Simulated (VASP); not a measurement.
# FePt (P4/mmm) in VASP: further runs, part 2 of 3

VASP 6.6.1. The steps go on from the part before.

### 3 Electric field gradients, PBE, collinear spin, ferromagnetic start (12.89 Å³/atom)

This run uses another cell than the first one, of 12.89 Å³/atom.

INCAR

```
ALGO     = Normal         # electronic algorithm
EDIFF    = 1E-8           # SCF threshold, eV
ENCUT    = 520            # plane-wave cutoff, eV
GGA      = PE             # functional
ISIF     = 2              # what is computed and relaxed
ISMEAR   = -1             # smearing method
ISPIN    = 2              # spin polarisation
LASPH    = True           # aspherical terms in the spheres
LCHARG   = False          # write CHGCAR
LEFG     = True         
LMAXMIX  = 4              # l up to which the mixer works
LORBIT   = 11             # projections on sites
LREAL    = False          # projectors in reciprocal space
LWAVE    = False          # write WAVECAR
MAGMOM   = 3 0            # initial moments
NBANDS   = 20             # bands
NELM     = 150            # most SCF steps
PREC     = Accurate       # precision mode
SIGMA    = 0.05           # smearing width, eV
```

KPOINTS

```
k-points
0
Gamma
  12 12 9
```

POSCAR

```
FePt
1.0
    2.6665670799      0.0000000000      0.0000000000
    0.0000000000      2.6665670799      0.0000000000
    0.0000000000      0.0000000000      3.6251111246
Fe Pt
1 1
Direct
    0.5000000000      0.5000000000      0.5000000000
    0.0000000000      0.0000000000      0.0000000000
```

Potentials or basis: VASP PAW PBE potentials, release 64 (Fe, Pt).

Launch:

```console
cat potpaw_PBE.64/Fe/POTCAR potpaw_PBE.64/Pt/POTCAR > POTCAR
mpirun -np 1 vasp_std > vasp.out
```

OUTCAR:

```text
EDIFF = 1E-8
   ENCUT = 520
   GGA = PE
   ISIF = 2
   ISMEAR = -1
   ISPIN = 2
   LASPH = True
   LORBIT = 11
   LREAL = False
   NELM = 150
   PREC = Accurate

 ion  position               nearest neighbor table
   1  0.500  0.500  0.500-   2 2.62   2 2.62   2 2.62   2 2.62   2 2.62   2 2.62   2 2.62   2 2.62

   2  0.000  0.000  0.000-   1 2.62   1 2.62   1 2.62   1 2.62   1 2.62   1 2.62   1 2.62   1 2.62

  LATTYP: Found a simple tetragonal cell.
 ALAT       =     2.6665670799
 C/A-ratio  =     1.3594674411

  Lattice vectors:

 A1 = (   2.6665670799,   0.0000000000,   0.0000000000)
 A2 = (   0.0000000000,   2.6665670799,   0.0000000000)
 A3 = (   0.0000000000,   0.0000000000,   3.6251111246)

Analysis of symmetry for initial positions (statically):
=====================================================================
 Subroutine PRICEL returns:
 Original cell was already a primitive cell.

 Routine SETGRP: Setting up the symmetry group for a
 simple tetragonal supercell.

 Subroutine GETGRP returns: Found 16 space group operations
 (whereof 16 operations were pure point group operations)
 out of a pool of 16 trial point group operations.

The static configuration has the point symmetry D_4h.

Analysis of symmetry for dynamics (positions and initial velocities):
=====================================================================
 Subroutine PRICEL returns:
 Original cell was already a primitive cell.

 Routine SETGRP: Setting up the symmetry group for a
 simple tetragonal supercell.

 Subroutine GETGRP returns: Found 16 space group operations
 (whereof 16 operations were pure point group operations)
 out of a pool of 16 trial point group operations.

The dynamic configuration has the point symmetry D_4h.

Analysis of structural, dynamic, and magnetic symmetry:
=====================================================================
 Subroutine PRICEL returns:
 Original cell was already a primitive cell.

 Routine SETGRP: Setting up the symmetry group for a
 simple tetragonal supercell.

 Subroutine GETGRP returns: Found 16 space group operations
 (whereof 16 operations were pure point group operations)
 out of a pool of 16 trial point group operations.

The overall configuration has the point symmetry D_4h.

 Subroutine INISYM returns: Found 16 space group operations
 (whereof 16 operations are pure point group operations),
 and found     1 'primitive' translations

----------------------------------------------------------------------------------------

                                     Primitive cell

  volume of cell :      25.7766

  direct lattice vectors                    reciprocal lattice vectors
     2.666567080  0.000000000  0.000000000     0.375014005  0.000000000  0.000000000
     0.000000000  2.666567080  0.000000000     0.000000000  0.375014005  0.000000000
     0.000000000  0.000000000  3.625111125     0.000000000  0.000000000  0.275853613

  length of vectors
     2.666567080  2.666567080  3.625111125     0.375014005  0.375014005  0.275853613
[... 110 lines left out ...]
   LEPSILON=     F    determine dielectric tensor
   LRPA    =     F    only Hartree local field effects (RPA)
 spin polarized calculation
  energy-cutoff  :      520.00
  volume of cell :       25.78
 maximum number of plane-waves:       716
 NGX is ok and might be reduce to    20

 number of electron      18.0000004 magnetization       3.1706666

 Free energy of the ion-electron system (eV)
  ---------------------------------------------------
  ext. energy  EPLUGINS =         0.00000000
  ---------------------------------------------------
  free energy    TOTEN  =       -14.67393055 eV

  energy without entropy =      -14.66302044  energy(sigma->0) =      -14.66847550

 E-fermi :   9.6520     XC(G=0): -13.4558

 val. band max:        9.6495546220   @ k =   0.5000   0.1667   0.1111
 cond. band min:       9.6591530545   @ k =   0.4167   0.4167   0.4444
 fundamental gap:      0.0095984325
 Fermi energy:         9.6520367338

 spin component 1

 k-point     1 :       0.0000    0.0000    0.0000
  band No.  band energies     occupation
      1      -0.4736      1.00000
      2       2.7977      1.00000
      3       2.9362      1.00000
      4       6.0494      1.00000
      5       6.0494      1.00000
      6       6.7256      1.00000
[... 541 lines left out ...]
     19      31.5612      0.00000
     20      31.6173      0.00000

 [... further k-points ...]

 spin component 2

 k-point     1 :       0.0000    0.0000    0.0000
  band No.  band energies     occupation
      1      -0.3339      1.00000
      2       3.3060      1.00000
      3       3.3432      1.00000
      4       7.0783      1.00000
      5       7.0783      1.00000
      6       8.7613      1.00000
[... 541 lines left out ...]
     19      31.9672      0.00000
     20      31.9787      0.00000

 [... further k-points ...]

------------------------ aborting loop because EDIFF is reached ----------------------------------------

  FORCE on cell =-STRESS in cart. coord.  units (eV):
  Direction    XX          YY          ZZ          XY          YZ          ZX
  --------------------------------------------------------------------------------------
  -------------------------------------------------------------------------------------
  Total        3.2006810      3.2006810      3.5929817      0.0000000     -0.0000000      0.0000000
  in kB      198.9420673    198.9420673    223.3259733      0.0000000     -0.0000000      0.0000000
  external PRESSURE =     207.0700360 kB  Pullay stress =       0.0000000 kB

 VOLUME and BASIS-vectors are now :
 -----------------------------------------------------------------------------
  energy-cutoff  :      520.00
  volume of cell :       25.78
      direct lattice vectors                 reciprocal lattice vectors
     2.666567080  0.000000000  0.000000000     0.375014005  0.000000000  0.000000000
     0.000000000  2.666567080  0.000000000     0.000000000  0.375014005  0.000000000
     0.000000000  0.000000000  3.625111125     0.000000000  0.000000000  0.275853613

 POSITION                                       TOTAL-FORCE (eV/Angst)
 -----------------------------------------------------------------------------------
      1.33328      1.33328      1.81256         0.000000      0.000000      0.000000
      0.00000      0.00000      0.00000         0.000000      0.000000      0.000000
 -----------------------------------------------------------------------------------
    total drift:                               -0.000000      0.000000      0.000000

  FREE ENERGIE OF THE ION-ELECTRON SYSTEM (eV)
  ---------------------------------------------------
  free  energy   TOTEN  =       -14.6739305526 eV

  energy  without entropy=      -14.6630204396  energy(sigma->0) =      -14.66847550

 Electric field gradients (V/A^2)
---------------------------------------------------------------------
 ion       V_xx      V_yy      V_zz      V_xy      V_xz      V_yz
---------------------------------------------------------------------
   1      -7.802    -7.802    15.604     0.000     0.000     0.000
   2     -31.869   -31.869    63.737    -0.000    -0.000    -0.000
---------------------------------------------------------------------

 Electric field gradients after diagonalization (V/A^2)
 (convention: |V_zz| > |V_xx| > |V_yy|)
----------------------------------------------------------------------
 ion       V_xx      V_yy      V_zz     asymmetry (V_yy - V_xx)/ V_zz
----------------------------------------------------------------------
   1      -7.802    -7.802    15.604       0.000
   2     -31.869   -31.869    63.737       0.000
----------------------------------------------------------------------

           NMR quadrupolar parameters

 Cq : quadrupolar parameter    Cq=e*Q*V_zz/h
 eta: asymmetry parameters     (V_yy - V_xx)/ V_zz
 Q  : nuclear electric quadrupole moment in mb (millibarn)
----------------------------------------------------------------------
 ion       Cq(MHz)       eta       Q (mb)
----------------------------------------------------------------------
   1       0.038       0.000       1.000
   2       0.154       0.000       1.000
----------------------------------------------------------------------

 total charge

# of ion       s       p       d       tot
------------------------------------------
    1        0.436   0.512   6.193   7.141
    2        0.752   0.752   8.102   9.606
--------------------------------------------------
tot          1.188   1.264  14.295  16.747

 magnetization (x)

# of ion       s       p       d       tot
------------------------------------------
    1        0.004  -0.007   2.811   2.807
    2       -0.026  -0.070   0.422   0.326
--------------------------------------------------
tot         -0.022  -0.077   3.233   3.134
```

Run time: 1.8 min. Hardware: 1 thread of Intel Xeon 8481C, shared host; peak memory 0.23 GiB.

What came out:

```yaml
Free_energy: -14.6739 eV
Pressure: 20.7 GPa
Net_moment: 3.17 μB per cell
Site_moments: Fe +2.81; Pt +0.33 μB
Largest_electric_field_gradient_by_atom: Fe +15.6; Pt +63.7 V/Å²
Valence_electrons_inside_the_program's_atomic_spheres: Fe 7.14; Pt 9.61
```

Levels at points of the mesh, in eV from the Fermi level:
Spin up:
```tsv
k point	band 8	band 9	band 10	band 11	band 12	band 13	band 14	band 15
(0.00, 0.00, 0.00)	-1.81	-0.42	-0.19	-0.19	2.45	10.75	12.09	12.09
(0.50, 0.00, 0.00)	-2.46	-2.04	-1.71	0.41	2.31	10.98	11.23	13.50
(0.50, 0.50, 0.00)	-0.23	-0.23	0.71	1.64	1.64	8.29	10.93	11.30
```
Spin down:
```csv
k point,band 4,band 5,band 6,band 7,band 8,band 9,band 10,band 11,band 12,band 13
"(0.00, 0.00, 0.00)",-2.57,-2.57,-0.89,-0.81,0.63,1.81,1.85,1.85,2.65,11.59
"(0.50, 0.00, 0.00)",-3.72,-2.68,-1.44,-1.32,-1.07,0.50,0.71,2.65,2.77,11.76
"(0.50, 0.50, 0.00)",-5.21,1.09,1.39,1.76,1.78,1.78,1.86,1.95,1.95,9.13
```

Electric field gradients, principal values (V/Å²):
```
atom    least   middle  greatest (by size)
1 Fe   -7.802   -7.802              15.604
2 Pt  -31.869  -31.869              63.737
```

Caveat: the cell stands under pressure; without QUAD_EFG the Cq values of the log hold for a quadrupole moment of 1 mb, not for the nuclei; spin-orbit coupling is left out, which moves the levels of the heavy elements.

[end of part 2 of 3]
